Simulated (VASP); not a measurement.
# SnGe2 (P-3m1) in VASP: settings compared, part 2 of 2

VASP 6.6.1. The steps go on from the part before.

## (4) Relaxation of cell and atoms, PBE

This run uses another cell than the first one, of 24.83 Å³/atom.

File INCAR:

```
PREC     = Accurate       # precision mode
ENCUT    = 600            # plane-wave cutoff, eV
EDIFF    = 1E-6           # SCF threshold, eV
ISMEAR   = -1             # smearing method
SIGMA    = 0.02           # smearing width, eV
LREAL    = False          # projectors in reciprocal space
LASPH    = True           # aspherical terms in the spheres
NELM     = 100            # most SCF steps
ALGO     = Normal         # electronic algorithm
ISIF     = 3              # what is computed and relaxed
LWAVE    = False          # write WAVECAR
LCHARG   = False          # write CHGCAR
GGA      = PE             # functional
IBRION   = 2              # ionic algorithm
NSW      = 80             # ionic steps
EDIFFG   = -0.005         # ionic threshold
```

File KPOINTS:

```
Automatic mesh
0
Gamma
  6 6 2
```

File POSCAR:

```
SnGe2
1.0
    4.1260293890      0.0000000000      0.0000000000
   -2.0630146945      3.5732462676      0.0000000000
    0.0000000000      0.0000000000     10.1066666667
Ge Sn
4 2
Direct
    0.6666666667      0.3333333333      0.5416666667
    0.3333333333      0.6666666667      0.2083333333
    0.3333333333      0.6666666667      0.4583333333
    0.6666666667      0.3333333333      0.7916666667
    0.0000000000      0.0000000000      0.8750000000
    0.0000000000      0.0000000000      0.1250000000
```

Potentials or basis: VASP PAW PBE potentials, release 64 (Ge_d, Sn_d).

On the command line:

```sh
$ cat potpaw_PBE.64/Ge_d/POTCAR potpaw_PBE.64/Sn_d/POTCAR > POTCAR
$ mpirun -np 1 vasp_std > vasp.out
```

OUTCAR:

```text
PREC = Accurate
   ENCUT = 600
   EDIFF = 1E-6
   ISMEAR = -1
   LREAL = False
   LASPH = True
   NELM = 100
   ISIF = 3
   GGA = PE
   IBRION = 2
   NSW = 80
   EDIFFG = -0.005

 ion  position               nearest neighbor table
   1  0.667  0.333  0.542-   3 2.53   4 2.53   3 2.53   3 2.53
   2  0.333  0.667  0.208-   6 2.53   6 2.53   3 2.53   6 2.53
   3  0.333  0.667  0.458-   1 2.53   2 2.53   1 2.53   1 2.53
   4  0.667  0.333  0.792-   5 2.53   5 2.53   1 2.53   5 2.53
   5  0.000  0.000  0.875-   4 2.53   4 2.53   6 2.53   4 2.53
   6  0.000  0.000  0.125-   2 2.53   2 2.53   5 2.53   2 2.53

  LATTYP: Found a hexagonal cell.
 ALAT       =     4.1260293890
 C/A-ratio  =     2.4494897428

  Lattice vectors:

 A1 = (   4.1260293890,   0.0000000000,   0.0000000000)
 A2 = (  -2.0630146945,   3.5732462676,   0.0000000000)
 A3 = (   0.0000000000,   0.0000000000,  10.1066666667)

Analysis of symmetry for initial positions (statically):
=====================================================================
 Subroutine PRICEL returns:
 Original cell was already a primitive cell.

 Routine SETGRP: Setting up the symmetry group for a
 hexagonal supercell.

 Subroutine GETGRP returns: Found 12 space group operations
 (whereof 12 operations were pure point group operations)
 out of a pool of 24 trial point group operations.

The static configuration has the point symmetry D_3d.

Analysis of symmetry for dynamics (positions and initial velocities):
=====================================================================
 Subroutine PRICEL returns:
 Original cell was already a primitive cell.

 Routine SETGRP: Setting up the symmetry group for a
 hexagonal supercell.

 Subroutine GETGRP returns: Found 12 space group operations
 (whereof 12 operations were pure point group operations)
 out of a pool of 24 trial point group operations.

The dynamic configuration has the point symmetry D_3d.

 Subroutine INISYM returns: Found 12 space group operations
 (whereof 12 operations are pure point group operations),
 and found     1 'primitive' translations

----------------------------------------------------------------------------------------

                                     Primitive cell

[... 108 lines left out ...]
  volume/ion in A,a.u.               =      24.83       167.59
  Fermi-wavevector in a.u.,A,eV,Ry     =   1.352385  2.555636 24.884292  1.828944
  Thomas-Fermi vector in A             =   2.479728
   LORBIT       =      0    0 simple, 1 ext, 2 COOP (PROOUT), +10 PAW based schemes
   GGA     = PE    functional components
   LHFCALC =     F    Hartree Fock is set to
   AEXX    =    0.0000 exact exchange contribution
   IVDW    =     0    specifies the selected vdW correction
   LEPSILON=     F    determine dielectric tensor
   LRPA    =     F    only Hartree local field effects (RPA)
 conjugate gradient relaxation of ions
 non-spin polarized calculation
  energy-cutoff  :      600.00
  volume of cell :      149.01
 maximum number of plane-waves:      5008
 NGX is ok and might be reduce to    36
   NGX = 17   NGY = 17   NGZ = 41

--------------------------------------- Ionic step        1  -------------------------------------------

 number of electron      83.9999997 magnetization

 Free energy of the ion-electron system (eV)
  ---------------------------------------------------
  ext. energy  EPLUGINS =         0.00000000
  ---------------------------------------------------
  free energy    TOTEN  =       -24.57875381 eV

  energy without entropy =      -24.57720960  energy(sigma->0) =      -24.57798171

 E-fermi :   5.9842     XC(G=0):  -9.7895

 val. band max:        5.9839643095   @ k =   0.0000   0.0000   0.0000
 cond. band min:       5.9934643396   @ k =   0.0000   0.0000   0.5000
 fundamental gap:      0.0095000301
 Fermi energy:         5.9842250002

 k-point     1 :       0.0000    0.0000    0.0000
  band No.  band energies     occupation
      1     -18.8536      2.00000
      2     -18.8497      2.00000
      3     -18.8269      2.00000
      4     -18.8269      2.00000
      5     -18.8228      2.00000
      6     -18.8228      2.00000
[... 844 lines left out ...]
  FREE ENERGIE OF THE ION-ELECTRON SYSTEM (eV)
  ---------------------------------------------------
  free  energy   TOTEN  =       -25.3236558545 eV

  energy  without entropy=      -25.3224137307  energy(sigma->0) =      -25.32303479

[... ionic steps 4 to 20 ...]

--------------------------------------- Ionic step       21  -------------------------------------------

 number of electron      84.0000011 magnetization

------------------------ aborting loop because EDIFF is reached ----------------------------------------
[... 75 lines left out ...]
--------------------------------------- Ionic step       23  -------------------------------------------

 number of electron      84.0000011 magnetization

 Free energy of the ion-electron system (eV)
  ---------------------------------------------------
  ext. energy  EPLUGINS =         0.00000000
  ---------------------------------------------------
  free energy    TOTEN  =       -25.47836799 eV

  energy without entropy =      -25.47782955  energy(sigma->0) =      -25.47809877

 E-fermi :   4.5695     XC(G=0):  -9.2393

 val. band max:        4.5326476220   @ k =   0.0000   0.0000   0.0000
 cond. band min:       4.6304455725   @ k =   0.5000   0.0000   0.5000
 fundamental gap:      0.0977979505
 Fermi energy:         4.5695154659

 k-point     1 :       0.0000    0.0000    0.0000
  band No.  band energies     occupation
      1     -20.0955      2.00000
      2     -20.0955      2.00000
      3     -20.0698      2.00000
      4     -20.0565      2.00000
      5     -20.0565      2.00000
      6     -20.0339      2.00000
[... 764 lines left out ...]
  FREE ENERGIE OF THE ION-ELECTRON SYSTEM (eV)
  ---------------------------------------------------
  free  energy   TOTEN  =       -25.4783679938 eV

  energy  without entropy=      -25.4778295469  energy(sigma->0) =      -25.47809877

 reached required accuracy - stopping structural energy minimisation
```

OSZICAR:

```text
N       E                     dE             d eps       ncg     rms          rms(c)
DAV:   1     0.987347616169E+03    0.98735E+03   -0.44329E+04  1568   0.440E+03
DAV:   2     0.197705924459E+03   -0.78964E+03   -0.76937E+03  1400   0.106E+03
DAV:   3    -0.732033932661E+01   -0.20503E+03   -0.20162E+03  1490   0.295E+02
DAV:   4    -0.244143582094E+02   -0.17094E+02   -0.16942E+02  1598   0.978E+01
[... 181 lines left out ...]
       N       E                     dE             d eps       ncg     rms          rms(c)
DAV:   1    -0.254783726635E+02   -0.46050E-05   -0.11089E-03  1690   0.183E-01    0.145E-02
DAV:   2    -0.254783701843E+02    0.24792E-05   -0.24055E-05  1912   0.447E-02    0.868E-03
DAV:   3    -0.254783679811E+02    0.22032E-05   -0.55230E-06  1418   0.203E-02    0.111E-03
DAV:   4    -0.254783679938E+02   -0.12704E-07   -0.20533E-06   992   0.141E-02
  23 F= -.25478368E+02 E0= -.25478099E+02  d E =-.737720E-05
```

Wall time 12 min (1 thread of Intel Xeon 6975P-C (Granite Rapids), shared host); peak memory 0.39 GiB.

Results:

| Quantity | Value |
| --- | --- |
| Free energy | -25.4784 eV |
| Relaxed volume | 28.02 Å³/atom |
| Relaxed cell | a = 4.306 Å, b = 4.306 Å, c = 10.468 Å, α = 90.00°, β = 90.00°, γ = 120.00° |
| Space group after relaxing (to 0.1 Å) | P-3m1 (No. 164) |
| Energy gained by relaxing | 149.9 meV/atom |
| Ionic steps | 23 |
| Pressure after relaxing | 0.0 GPa |
| Largest force after relaxing | 0.005 eV/Å |
| Band gap on the k mesh | zero (bands 42 and 43 overlap by 0.30 eV) |

Forces on the atoms (eV/Å):
```
Ge   0.000  0.000 -0.005
Ge   0.000  0.000 -0.003
Ge   0.000  0.000  0.005
Ge   0.000  0.000  0.003
Sn   0.000  0.000 -0.001
Sn   0.000  0.000  0.001
```

The path:
```csv
step,energy change (eV),largest force (eV/Å),pressure (GPa),volume (Å³)
1,0.0000,2.0106,9.00,149.01
2,-0.6668,0.6918,-2.83,181.17
3,-0.7449,0.8328,-0.61,171.72
4,-0.8190,0.4589,-0.45,170.57
5,-0.8431,0.5342,-0.21,169.49
6,-0.8875,0.2748,0.13,167.95
7,-0.8958,0.1021,0.44,166.89
8,-0.8991,0.0621,-0.12,168.50
9,-0.8991,0.0663,-0.03,168.36
10,-0.8991,0.0642,-0.03,168.41
11,-0.8991,0.0630,-0.05,168.45
12,-0.8995,0.0167,-0.06,168.38
13,-0.8995,0.0052,-0.05,168.36
14,-0.8996,0.0055,0.01,168.14
15,-0.8996,0.0072,0.03,168.10
16,-0.8996,0.0062,-0.01,168.13
17,-0.8996,0.0066,0.03,168.12
18,-0.8996,0.0067,-0.02,168.12
19,-0.8996,0.0014,0.08,168.06
20,-0.8996,0.0047,0.02,168.10
21,-0.8996,0.0011,0.02,168.11
22,-0.8996,0.0023,0.04,168.11
23,-0.8996,0.0048,0.01,168.12
```

Final structure:
```
Ge Sn
1.0
     4.30631    0.00000    0.00000
    -2.15316    3.72937    0.00000
     0.00000    0.00000   10.46814
Ge Sn
4 2
Direct
  0.66667 0.33333 0.53497
  0.33333 0.66667 0.22632
  0.33333 0.66667 0.46503
  0.66667 0.33333 0.77368
  0.00000 0.00000 0.86285
  0.00000 0.00000 0.13715
```

Caveat: semilocal functionals underestimate gaps, and a narrow one can read as zero; spin-orbit coupling is left out, which moves the levels of the heavy elements.

## (5) Summary

| task | level | cell | cutoff (eV) | gap on the mesh (eV) | pressure (GPa) |
| --- | --- | --- | --- | --- | --- |
| single point | PBE | a = 4.307, b = 4.307, c = 10.475 Å, angles 90.0, 90.0, 120.0°, 6 atoms, atomic positions A | 520 | none | 0.0 |
| single point | r2SCAN | a = 4.240, b = 4.240, c = 10.347 Å, angles 90.0, 90.0, 120.0°, 6 atoms, atomic positions B | 520 | none | 0.0 |
| relaxation of cell and atoms | PBE | relaxed from a = 4.126, b = 4.126, c = 10.107 Å, angles 90.0, 90.0, 120.0°, 6 atoms, atomic positions C | 600 | none | 0.0 |

Alike in all rows: potentials or basis VASP PAW PBE potentials, release 64 (Ge_d, Sn_d); no spin polarisation; k mesh 6 × 6 × 2; smearing fermi-dirac 0.02 eV.

Caveats: semilocal functionals underestimate gaps, and a narrow one can read as zero; spin-orbit coupling is left out, which moves the levels of the heavy elements; the PAW data sets were made with another functional, which shifts forces and pressure a little (at least some runs).

Absolute energies hang on the potentials; compare differences alone.

The gap in the log of VASP goes by the Fermi energy; the results here count the filled bands.